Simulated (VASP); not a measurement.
Write the native input for VASP 6.6.1 that does the following.

```
Task                   : relaxation of cell and atoms
Functional             : PBE
Potentials or basis    : VASP PAW PBE potentials, release 64 (C)
Cutoff                 : 600 eV
k mesh                 : 18 × 18 × 18
Occupations            : gaussian, width 0.02 eV
Spin                   : no spin polarisation
Target pressure        : 0.96 GPa
Dipole correction      : no
Further INCAR settings : ALGO = Normal; EDIFF = 1e-07; IBRION = 2; EDIFFG = -0.004; NSW = 70; ISIF = 3
```

The structure of C lies in POSCAR:

```
C
1.0
    0.0000000000      1.7824551607      1.7824551607
    1.7824551607      0.0000000000      1.7824551607
    1.7824551607      1.7824551607      0.0000000000
C
2
Direct
    0.0000000000      0.0000000000      0.0000000000
    0.2500000000      0.2500000000      0.2500000000
```

These files were run (other wordings do the same):

INCAR

```
SYSTEM = C
PREC = Accurate ; ENCUT = 600
EDIFF = 1E-7 ; ISMEAR = 0
SIGMA = 0.02 ; LREAL = .FALSE.
LASPH = .TRUE. ; NELM = 120
ALGO = Normal ; ISIF = 3
LWAVE = .FALSE. ; LCHARG = .FALSE.
GGA = PE ; IBRION = 2
NSW = 70 ; EDIFFG = -0.004
PSTRESS = 9.6 ; GGA_COMPAT = .FALSE.
NELMIN = 4
```

KPOINTS

```
Automatic mesh
0
G
  18 18 18
  0 0 0
```

Potentials or basis: VASP PAW PBE potentials, release 64 (C).

Run with:

```bash
$ cat potpaw_PBE.64/C/POTCAR > POTCAR
$ mpirun -np 1 vasp_std > vasp.out
```

It gave:

- Relaxed volume: 5.68 Å³/atom
- Relaxed cell: a = 2.524 Å, b = 2.524 Å, c = 2.524 Å, α = 60.00°, β = 60.00°, γ = 60.00°
- Space group after relaxing (to 0.1 Å): Fd-3m (No. 227)
- Energy change on relaxing (the run minimises the enthalpy): -0.2 meV/atom
- Ionic steps: 3
- Pressure after relaxing: 1.0 GPa
- Band gap on the k mesh: 4.14 eV (least direct gap 5.59 eV)

Caveat: the cell is relaxed towards a set pressure, so the run minimises the enthalpy, not the energy.

Wall time 22 s on 1 thread of Intel(R) Xeon(R) Processor (Emerald Rapids), with other jobs on the host, peak memory 0.13 GiB.
